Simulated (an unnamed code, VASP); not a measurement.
# Two plane-wave programs on SnTe

POSCAR

```
SnTe
1.0
    0.0000000000      3.2531169524      3.2531169524
    3.2531169524      0.0000000000      3.2531169524
    3.2531169524      3.2531169524      0.0000000000
Sn Te
1 1
Direct
    0.0000000000      0.0000000000      0.0000000000
    0.5000000000      0.5000000000      0.5000000000
```

The input INCAR.step1:

```
PREC = Accurate
ENCUT = 520
ISMEAR = -1
SIGMA = 0.02
LREAL = F
LASPH = T
NELM = 150
MAGMOM = 0 0 0 0 0 0
LSORBIT = T
GGA_COMPAT = F
NBANDS = 32
GGA = PE
ALGO = Normal
EDIFF = 1E-4
LWAVE = T
LCHARG = F
```

File INCAR.step2:

```
PREC = Accurate
ENCUT = 520
EDIFF = 1E-6
ISMEAR = -1
SIGMA = 0.02
LREAL = F
LASPH = T
NELM = 150
ALGO = Normal
ISIF = 2
LWAVE = F
LCHARG = F
MAGMOM = 0 0 0 0 0 0
LORBIT = 11
LSORBIT = T
GGA_COMPAT = F
LORBMOM = T
METAGGA = R2SCAN
LMIXTAU = T
NBANDS = 32
ISTART = 1
```

Contents of KPOINTS:

```
regular mesh
0
Gamma
  8 8 8
```

Input for the unnamed code:

```yaml
crystal:
  lattice:
    - [0.0, 3.2531169524, 3.2531169524]
    - [3.2531169524, 0.0, 3.2531169524]
    - [3.2531169524, 3.2531169524, 0.0]
  atoms:
    - { symbol: Sn, position: [0.0, 0.0, 0.0] }
    - { symbol: Te, position: [0.5, 0.5, 0.5] }
kpoints:
  mp_grid: { grid: [8, 8, 8] }
  band_path:
    path:
      - [0.0, 0.0, 0.0]
      - [0.5, 0.0, 0.5]
      - [0.625, 0.25, 0.625]
      - [0.375, 0.375, 0.75]
      - [0.5, 0.5, 0.5]
      - [0.5, 0.25, 0.75]
      - [0.0, 0.0, 0.5]
    npoints: 1
hamiltonian:
  xc: r2scan
scf:
  occupations: { method: fermi_dirac, width: 0.02 }
  n_extra_bands: 8
magnetization:
  noncollinear: true
  spin_orbit: true
output:
  forces: true
  stress: true
  eigenvalues: true
```

Change from the starting cell: hydrostatic strain +2.0%.

Alike in both runs: task single point; functional r2SCAN; k mesh 8 × 8 × 8; occupations fermi-dirac, width 0.02 eV; non-collinear spin, spin-orbit coupling.

```csv
,VASP,unnamed code
version,VASP 6.6.1,unnamed code
potentials or method,"VASP PAW PBE potentials, release 64 (Sn_d, Te)","plane waves, PAW"
plane-wave cutoff (eV),520,500
valence electrons in the cell,20,30
```

```csv
,VASP,unnamed code,unnamed code less VASP
pressure (GPa),-2.4,-2.4,0.00
```

VASP's potentials were made for PBE, not for r2SCAN. The functional is the same, so the differences come from potentials, cutoffs and numerics. VASP's potentials hold 20 valence electrons a cell and the unnamed code's 30, so a difference there can come from the potentials and not from the codes.

Cost of the runs:

- unnamed code: 26 s of wall time on 1 NVIDIA H100 GPU, with 2 threads of an AMD EPYC 7R13 (Zen 3).

Each run was timed once on a host shared with other jobs, which can slow it. A run may also have computed things that aren't shown. The unnamed code was a development build. These times show the scale of the cost.
